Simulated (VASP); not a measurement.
# H6C3O2 in VASP: notebook

Runs on H6C3O2. Level: PBE+D3(BJ). Tasks: single point.

All numbers are computed with VASP 6.6.1; they aren't measurements. Logs are shortened: lines on timing, memory, paths and dates and some standing lists are left out, and cuts for length are marked.

## Step 1: The cell of the first run

The cell holds a disordered packing, 33 atoms: a = 7.997 Å, b = 7.997 Å, c = 7.997 Å, α = 90.00°, β = 90.00°, γ = 90.00°.

## Step 2: Single point, PBE+D3(BJ)

INCAR reads:

```
SYSTEM = H6C3O2
PREC     = Accurate       ! precision mode
ENCUT    = 520            ! plane-wave cutoff, eV
EDIFF    = 1E-6           ! SCF threshold, eV
ISMEAR   = -1             ! smearing method
SIGMA    = 0.05           ! smearing width, eV
LREAL    = Auto         
LASPH    = .TRUE.         ! aspherical terms in the spheres
NELM     = 120            ! most SCF steps
ALGO     = Normal         ! electronic algorithm
ISIF     = 2              ! what is computed and relaxed
LWAVE    = .FALSE.        ! write WAVECAR
LCHARG   = .FALSE.        ! write CHGCAR
GGA      = PE             ! functional
IVDW     = 12             ! dispersion correction
NBANDS   = 67             ! bands
GGA_COMPAT= .FALSE.
```

KPOINTS reads:

```
Automatic mesh
0
G
  1 1 1
  0 0 0
```

POSCAR reads:

```
H6C3O2
1.0
    7.9973950000      0.0000000000      0.0000000000
    0.0000000000      7.9973950000      0.0000000000
    0.0000000000      0.0000000000      7.9973950000
O C H
6 9 18
Direct
    0.4157478779      0.6742945672      0.3849503495
    1.0531679378      0.8274194285      0.2330758953
    0.5979947220      0.3621179146      0.5409636513
    0.8325586019      0.0644209771      0.9195494283
    0.5413012612      0.8988551897      0.8528277020
    0.5670971610      0.3601172632     -0.0130167386
    0.5574565218      0.7065550720      0.3814742175
    0.9534979828      0.7355770223      0.1826719826
    0.4721162328      0.3465253373      0.6036340583
    1.0884419239      0.0647585870      0.7601100108
    0.9141726775      0.1460100445      0.7782659228
    0.3608925156      0.6711935574      0.8232305645
    0.5406635536      0.7335388586      0.8786611140
    0.4434819088      0.1854853987      0.1846601300
    0.5086781383      0.3553156997      0.1581765062
    0.7891319611      0.1633782000      0.9945488500
    0.9379804299      0.2771777560      0.8062625392
    0.8344842289      0.1243529924      0.6579642496
    1.1296428399      0.1320680046      0.6449600151
    1.1620033773      0.1204392180      0.8636062118
    1.1037344035     -0.0686098411      0.7453927185
    0.6533627512      0.9491465659      0.8666321971
    0.5398632930      0.7065550720      1.0211950266
    0.6375325966      0.6580517781      0.8039993023
    0.3491011761      0.5452525479      0.8579668755
    0.2724387129      0.7414289278      0.8927657068
    0.3329209074      0.6717187284      0.6879740215
    0.6411587773      0.4564111189     -0.0325856107
    0.4076202313      0.4506467418      0.1718184484
    0.6146501455      0.3936531833      0.2383025973
    0.3752471899      0.1807463555      0.3010605328
    0.3695828454      0.1462976382      0.0834646782
    0.5520172506      0.0985070764      0.2001776829
```

Potentials or basis: VASP PAW PBE potentials, release 64 (O, C, H).

Command:

```console
$ cat potpaw_PBE.64/O/POTCAR potpaw_PBE.64/C/POTCAR potpaw_PBE.64/H/POTCAR > POTCAR
$ mpirun -np 1 vasp_gam > vasp.out
```

OUTCAR:

```text
SYSTEM = H6C3O2
   PREC = Accurate
   ENCUT = 520
   EDIFF = 1E-6
   ISMEAR = -1
   LREAL = Auto
   LASPH = .TRUE.
   NELM = 120
   ISIF = 2
   GGA = PE
   IVDW = 12
 IVDW          = 12

 ion  position               nearest neighbor table
   1  0.416  0.674  0.385-   7 1.16
   2  0.053  0.827  0.233-   8 1.16
   3  0.598  0.362  0.541-   9 1.13
   4  0.833  0.064  0.920-  16 1.05  11 1.46
   5  0.541  0.899  0.853-  22 0.99  13 1.34
   6  0.567  0.360  0.987-  28 0.98  15 1.45
   7  0.557  0.707  0.381-   1 1.16
   8  0.953  0.736  0.183-   2 1.16
   9  0.472  0.347  0.604-   3 1.13
  10  0.088  0.065  0.760-  21 1.08  20 1.11  19 1.12  11 1.54
  11  0.914  0.146  0.778-  17 1.09  18 1.17   4 1.46  10 1.54
  12  0.361  0.671  0.823-  25 1.05  26 1.06  27 1.10  13 1.58
  13  0.541  0.734  0.879-  24 1.15  23 1.16   5 1.34  12 1.58
  14  0.443  0.185  0.185-  32 1.05  31 1.08  33 1.12  15 1.47
  15  0.509  0.355  0.158-  30 1.11  29 1.12   6 1.45  14 1.47
  16  0.789  0.163  0.995-   4 1.05
  17  0.938  0.277  0.806-  11 1.09
  18  0.834  0.124  0.658-  11 1.17
  19  0.130  0.132  0.645-  10 1.12
  20  0.162  0.120  0.864-  10 1.11
  21  0.104  0.931  0.745-  10 1.08
[... 10 lines left out ...]
  32  0.370  0.146  0.083-  14 1.05
  33  0.552  0.099  0.200-  14 1.12

  LATTYP: Found a simple cubic cell.
 ALAT       =     7.9973950000

  Lattice vectors:

 A1 = (   7.9973950000,   0.0000000000,   0.0000000000)
 A2 = (   0.0000000000,   7.9973950000,   0.0000000000)
 A3 = (   0.0000000000,   0.0000000000,   7.9973950000)

Analysis of symmetry for initial positions (statically):
=====================================================================
 Subroutine PRICEL returns:
 Original cell was already a primitive cell.

 Routine SETGRP: Setting up the symmetry group for a
 simple cubic supercell.

 Subroutine GETGRP returns: Found  1 space group operations
 (whereof  1 operations were pure point group operations)
 out of a pool of 48 trial point group operations.

The static configuration has the point symmetry C_1 .

Analysis of symmetry for dynamics (positions and initial velocities):
=====================================================================
 Subroutine PRICEL returns:
 Original cell was already a primitive cell.

 Routine SETGRP: Setting up the symmetry group for a
 simple cubic supercell.

 Subroutine GETGRP returns: Found  1 space group operations
 (whereof  1 operations were pure point group operations)
 out of a pool of 48 trial point group operations.

The dynamic configuration has the point symmetry C_1 .

 Subroutine INISYM returns: Found  1 space group operations
 (whereof  1 operations are pure point group operations),
 and found     1 'primitive' translations

----------------------------------------------------------------------------------------

                                     Primitive cell

  volume of cell :     511.5000

  direct lattice vectors                    reciprocal lattice vectors
     7.997395000  0.000000000  0.000000000     0.125040716  0.000000000  0.000000000
     0.000000000  7.997395000  0.000000000     0.000000000  0.125040716  0.000000000
     0.000000000  0.000000000  7.997395000     0.000000000  0.000000000  0.125040716

  length of vectors
     7.997395000  7.997395000  7.997395000     0.125040716  0.125040716  0.125040716

  position of ions in fractional coordinates (direct lattice)
     0.415747878  0.674294567  0.384950350
     0.053167938  0.827419429  0.233075895
     0.597994722  0.362117915  0.540963651
     0.832558602  0.064420977  0.919549428
     0.541301261  0.898855190  0.852827702
     0.567097161  0.360117263  0.986983261
[... 25 lines left out ...]
     0.369582845  0.146297638  0.083464678
     0.552017251  0.098507076  0.200177683

  ion indices of the primitive-cell ions
   primitive index   ion index
                 1           1
                 2           2
                 3           3
                 4           4
                 5           5
                 6           6
[... 25 lines left out ...]
                32          32
                33          33

----------------------------------------------------------------------------------------

 KPOINTS: Automatic mesh

Automatic generation of k-mesh.
 Grid dimensions read from file:
 generate k-points for:    1    1    1

 Generating k-lattice:

  Cartesian coordinates                     Fractional coordinates (reciprocal lattice)
     0.125040716  0.000000000  0.000000000     1.000000000  0.000000000  0.000000000
     0.000000000  0.125040716  0.000000000     0.000000000  1.000000000  0.000000000
     0.000000000  0.000000000  0.125040716     0.000000000  0.000000000  1.000000000

  Length of vectors
     0.125040716  0.125040716  0.125040716

  Shift w.r.t. Gamma in fractional coordinates (k-lattice)
     0.000000000  0.000000000  0.000000000

 Subroutine IBZKPT returns following result:
 ===========================================

 Found      1 irreducible k-points:

 Following reciprocal coordinates:
            Coordinates               Weight
  0.000000  0.000000  0.000000      1.000000
   k-points           NKPTS =      1   k-points in BZ     NKDIM =      1   number of bands    NBANDS=     67
   number of dos      NEDOS =    301   number of ions     NIONS =     33
   total plane-waves  NPLWV = 216000
   dimension x,y,z NGX =    60 NGY =   60 NGZ =   60
   dimension x,y,z NGXF=   120 NGYF=  120 NGZF=  120
   ions per type =               6   9  18
   NGX,Y,Z   is equivalent  to a cutoff of  12.47, 12.47, 12.47 a.u.
   NGXF,Y,Z  is equivalent  to a cutoff of  24.95, 24.95, 24.95 a.u.
 SYSTEM =  H6C3O2
   PREC   = accura    normal or accurate (medium, high low for compatibility)
   ISTART =      0    job   : 0-new  1-cont  2-samecut
   ICHARG =      2    charge: 1-file 2-atom 10-const
   ISPIN  =      1    spin polarized calculation?
   LNONCOLLINEAR =      F non collinear calculations
   LSORBIT =      F    spin-orbit coupling
   LASPH  =      T    aspherical Exc in radial PAW
   ENCUT  =  520.0 eV  38.22 Ry    6.18 a.u.  14.87 14.87 14.87*2*pi/ulx,y,z
   NELM   =    120;   NELMIN=  2; NELMDL= -5     # of ELM steps
   EDIFF  = 0.1E-05   stopping-criterion for ELM
   LREAL  =      T    real-space projection
   EDIFFG = 0.1E-04   stopping-criterion for IOM
   NSW    =      0    number of steps for IOM
   IBRION =     -1    ionic relax: 0-MD 1-quasi-New 2-CG
   NFREE  =      0    steps in history (QN), initial steepest desc. (CG)
   ISIF   =      2    stress and relaxation
   ISYM   =      2    0-nonsym 1-usesym 2-fastsym
   POTIM  = 0.5000    time-step for ionic-motion
   TEBEG  =    0.0;   TEEND  =   0.0 temperature during run
   PSTRESS=    0.0 pullay stress
   NELECT =      90.0000    total number of electrons
   NUPDOWN=      -1.0000    fix difference up-down
   EMIN   =  10.00;   EMAX   =-10.00  energy-range for DOS
   EFERMI =   0.00;   METHOD = LEGACY
   ISMEAR =    -1;   SIGMA  =   0.05  broadening in eV -4-tet -1-fermi 0-gaus
   EFERMI_NEDOS =   21; number of points for ismear=-14 and -15
   IALGO  =     38    algorithm
   IMIX   =      4    mixing-type and parameters
     AMIX     =   0.40;   BMIX     =  1.00
     AMIX_MAG =   1.60;   BMIX_MAG =  1.00
  volume/ion in A,a.u.               =      15.50       104.60
  Fermi-wavevector in a.u.,A,eV,Ry     =   0.917361  1.733562 11.450009  0.841552
  Thomas-Fermi vector in A             =   2.042322
   LORBIT       =      0    0 simple, 1 ext, 2 COOP (PROOUT), +10 PAW based schemes
   GGA     = PE    functional components
   LHFCALC =     F    Hartree Fock is set to
   AEXX    =    0.0000 exact exchange contribution
   IVDW    =    12    specifies the selected vdW correction
   LEPSILON=     F    determine dielectric tensor
   LRPA    =     F    only Hartree local field effects (RPA)
 non-spin polarized calculation
  energy-cutoff  :      520.00
  volume of cell :      511.50
 maximum number of plane-waves:      6903
 NGX is ok and might be reduce to    60

 number of electron      89.9999987 magnetization

 Free energy of the ion-electron system (eV)
  ---------------------------------------------------
  ext. energy  EPLUGINS =         0.00000000
  ---------------------------------------------------
  free energy    TOTEN  =      -184.22864265 eV

  energy without entropy =     -184.22864265  energy(sigma->0) =     -184.22864265

 E-fermi :  -1.9228     XC(G=0):  -5.7359

 val. band max:       -3.1284653783   @ k =   0.0000   0.0000   0.0000
 cond. band min:       0.2051719555   @ k =   0.0000   0.0000   0.0000
 fundamental gap:      3.3336373338
 Fermi energy:        -1.9227971688

 k-point     1 :       0.0000    0.0000    0.0000
  band No.  band energies     occupation
      1     -26.6511      2.00000
      2     -26.2939      2.00000
      3     -26.2236      2.00000
      4     -22.9789      2.00000
      5     -22.8733      2.00000
      6     -22.5505      2.00000
[... 49 lines left out ...]
     56       3.5161      0.00000
     57       3.6969      0.00000
 [bands above 57 left out]

------------------------ aborting loop because EDIFF is reached ----------------------------------------

 Edisp (eV)   -1.18659

 E8    (eV) :    -0.2777

  FORCE on cell =-STRESS in cart. coord.  units (eV):
  Direction    XX          YY          ZZ          XY          YZ          ZX
  --------------------------------------------------------------------------------------
  -------------------------------------------------------------------------------------
  Total      -3.62015     4.39270    -2.34430     0.75156    -3.58194    -2.97129
  in kB     -11.33944    13.75932    -7.34307     2.35410   -11.21974    -9.30701
  external pressure =       -1.64 kB  Pullay stress =        0.00 kB

 VOLUME and BASIS-vectors are now :
 -----------------------------------------------------------------------------
  energy-cutoff  :      520.00
  volume of cell :      511.50
      direct lattice vectors                 reciprocal lattice vectors
     7.997395000  0.000000000  0.000000000     0.125040716  0.000000000  0.000000000
     0.000000000  7.997395000  0.000000000     0.000000000  0.125040716  0.000000000
     0.000000000  0.000000000  7.997395000     0.000000000  0.000000000  0.125040716

 POSITION                                       TOTAL-FORCE (eV/Angst)
 -----------------------------------------------------------------------------------
      3.32490      5.39260      3.07860         1.933415      0.632070     -0.042836
      0.42520      6.61720      1.86400        -1.029308     -0.906737     -0.484604
      4.78240      2.89600      4.32630         1.542035      0.119924     -0.512802
      6.65830      0.51520      7.35400        -1.008075      2.618355      1.563628
      4.32900      7.18850      6.82040         0.592340      2.692983     -0.805079
      4.53530      2.88000      7.89329         0.857653     -0.062729     -0.478411
[... 25 lines left out ...]
      2.95570      1.17000      0.66750        -0.962720     -0.535424     -1.212743
      4.41470      0.78780      1.60090        -0.556074      0.074803     -0.236869
 -----------------------------------------------------------------------------------
    total drift:                                0.005344     -0.019157     -0.005925

  FREE ENERGIE OF THE ION-ELECTRON SYSTEM (eV)
  ---------------------------------------------------
  free  energy   TOTEN  =      -185.4152290403 eV

  energy  without entropy=     -185.4152290402  energy(sigma->0) =     -185.41522904
```

Run time: 2.1 min. Hardware: 1 thread of Intel Xeon 8259CL, shared host; peak memory 0.45 GiB.

Results:

| Quantity | Value |
| --- | --- |
| Free energy | -185.4152 eV |
| Pressure | -0.2 GPa |
| Largest force | 3.464 eV/Å |
| Band gap on the k mesh | 3.33 eV |
| Dispersion energy per atom | -0.036 eV |

Forces in eV/Å, atoms in the order of the input:
```
O    1.933  0.632 -0.043
O   -1.029 -0.907 -0.485
O    1.542  0.120 -0.513
O   -1.008  2.618  1.564
O    0.592  2.693 -0.805
O    0.858 -0.063 -0.478
C   -1.939 -0.274  0.032
C    1.028  0.901  0.454
C   -1.537 -0.346  0.737
C   -0.254  2.702 -0.638
C   -0.074 -2.342 -0.791
C    1.717  0.326 -0.559
C   -1.935 -2.855  0.321
C    1.774 -0.789  1.701
C    0.163  1.721 -0.916
H    0.407 -2.180 -1.571
H   -0.372  0.354 -0.226
H    0.792  0.537  1.432
H    0.576 -0.589  0.208
H    0.185 -0.707 -0.238
H   -0.331 -0.379  0.095
H    0.034  0.130  0.239
H    0.647 -0.226 -1.155
H   -0.369  0.588  0.809
H   -0.208 -1.757  0.603
H   -0.925  0.804  0.434
H    0.276  0.537  0.221
H   -0.467 -0.184  0.315
H    0.256 -0.229  0.041
H   -0.298 -0.229  0.208
H   -0.516 -0.145  0.454
H   -0.963 -0.535 -1.213
H   -0.556  0.075 -0.237
```

Stress tensor (GPa, compression positive):
```
-1.13  0.24 -0.93
 0.24  1.38 -1.12
-0.93 -1.12 -0.73
```

Levels at points of the mesh, in eV from the valence-band top:
| k point | band 41 | band 42 | band 43 | band 44 | band 45 | band 46 | band 47 | band 48 | band 49 | band 50 |
| --- | --- | --- | --- | --- | --- | --- | --- | --- | --- | --- |
| (0.00, 0.00, 0.00) | -2.26 | -1.32 | -0.70 | -0.53 | 0.00 | 3.33 | 3.38 | 3.66 | 3.73 | 3.97 |

Caveat: the k points lie up to 0.79 Å⁻¹ apart.

## Step 3: Single point, PBE+D3(BJ)

INCAR reads:

```
SYSTEM = H6C3O2
PREC = Accurate
ENCUT = 520
EDIFF = 1E-6
ISMEAR = -1
SIGMA = 0.05
LREAL = Auto
LASPH = .True.
NELM = 120
ALGO = Normal
ISIF = 2
LWAVE = .False.
LCHARG = .False.
GGA = PE
IVDW = 12
NBANDS = 67
GGA_COMPAT = .False.
```

KPOINTS reads:

```
Automatic mesh
0
Gamma
  1 1 1
  0 0 0
```

POSCAR reads:

```
H6C3O2
1.0
    7.9973950000      0.0000000000      0.0000000000
    0.0000000000      7.9973950000      0.0000000000
    0.0000000000      0.0000000000      7.9973950000
O C H
6 9 18
Direct
    0.4299149911      0.6867111103      0.3804738918
    1.0772882920      0.7953214766      0.2213845884
    0.5492038345      0.3673571207      0.5468155568
    0.8177287729      0.0577563069      0.9277395952
    0.5271466521      0.9023813379      0.8145777469
    0.5625331749      0.3617803047     -0.0240703379
    0.5614203125      0.6987025150      0.4448823648
    0.9350544771      0.7746522461      0.2325257162
    0.4382927191      0.3114764245      0.6072477350
    1.0856910281      0.0797884811      0.7763653040
    0.8982049780      0.1499113149      0.7924330360
    0.3557283340      0.6598023481      0.8200795384
    0.5212197222      0.7462680035      0.8847756051
    0.4379301010      0.1870233995      0.1778579150
    0.4998752719      0.3626555897      0.1478606471
    0.7218600557      0.1345938271      0.9549609592
    0.9041819242      0.2844801338      0.8184915213
    0.8169535205      0.1304924916      0.6815344246
    1.1536006412      0.1799335909      0.7053921933
    1.1613156534      0.0600320479      0.8906275106
    1.0804768303     -0.0310726180      0.7069802104
    0.6409337040      0.9432571481      0.8350844244
    0.5084655691      0.7502192902      1.0171687156
    0.6288422668      0.6758075598      0.8549909064
    0.3776479716      0.5332111269      0.7815544937
    0.2563084604      0.6657042700      0.9127972296
    0.3103885703      0.7415789767      0.7200344612
    0.5976821202      0.4730165260     -0.0646835626
    0.3974169089      0.4624380814      0.1631156145
    0.5998828368      0.3984922590      0.2337886274
    0.3880013429      0.1705680412      0.3022484196
    0.3411485865      0.1622028173      0.0980569298
    0.5282845226      0.0926676749      0.1578514004
```

Potentials or basis: VASP PAW PBE potentials, release 64 (O, C, H).

Command:

```console
$ cat potpaw_PBE.64/O/POTCAR potpaw_PBE.64/C/POTCAR potpaw_PBE.64/H/POTCAR > POTCAR
$ mpirun -np 1 vasp_gam > vasp.out
```

Wall time 2 min (1 thread of Intel Xeon 8259CL, shared host); peak memory 0.45 GiB.

Results (log left out):

* Free energy: -185.3658 eV
* Pressure: 0.8 GPa
* Largest force: 5.273 eV/Å
* Band gap on the k mesh: 3.63 eV
* Dispersion energy per atom: -0.036 eV

Forces in eV/Å, atoms in the order of the input:
```
O    2.778  0.425  1.325
O   -1.058 -0.125  0.082
O    4.384  1.893 -2.157
O   -1.144  1.352  0.086
O    0.385  1.554 -0.767
O    0.258  0.042 -0.035
C   -2.752 -0.050 -1.333
C    1.043  0.156 -0.148
C   -4.232 -2.201  2.249
C   -1.169  2.806 -0.162
C    1.668 -1.236  0.610
C    0.699  1.411  0.307
C   -3.043 -1.185 -0.257
C    0.653  1.370  1.526
C   -0.466  0.882 -0.675
H    0.636 -0.623  0.206
H   -0.149  0.082  0.244
H    0.723  0.068 -0.206
H   -0.142 -0.798  0.114
H   -0.777  0.148  0.051
H    0.215 -1.553 -0.969
H    0.220  0.423  0.084
H    0.231  0.164  1.530
H    1.492 -1.025 -0.558
H   -0.215 -0.574 -0.268
H   -0.073 -0.223  0.431
H    0.076 -0.325 -0.404
H   -0.213 -0.489  0.643
H    0.755 -1.058 -0.234
H    0.286  0.007  0.128
H   -0.098  0.042  0.652
H   -2.238 -0.546 -1.937
H    1.267 -0.814 -0.159
```

Stress tensor (GPa, compression positive):
```
-0.61  0.94 -1.30
 0.94  1.30  0.26
-1.30  0.26  1.75
```

Levels at points of the mesh, in eV from the valence-band top:
| k point | band 41 | band 42 | band 43 | band 44 | band 45 | band 46 | band 47 | band 48 | band 49 | band 50 |
| --- | --- | --- | --- | --- | --- | --- | --- | --- | --- | --- |
| (0.00, 0.00, 0.00) | -1.81 | -1.68 | -0.60 | -0.46 | 0.00 | 3.63 | 3.74 | 3.96 | 4.02 | 4.30 |

Caveat: the k points lie up to 0.79 Å⁻¹ apart; the atoms stand as in a frame of molecular dynamics.

[end of part 1 of 2]
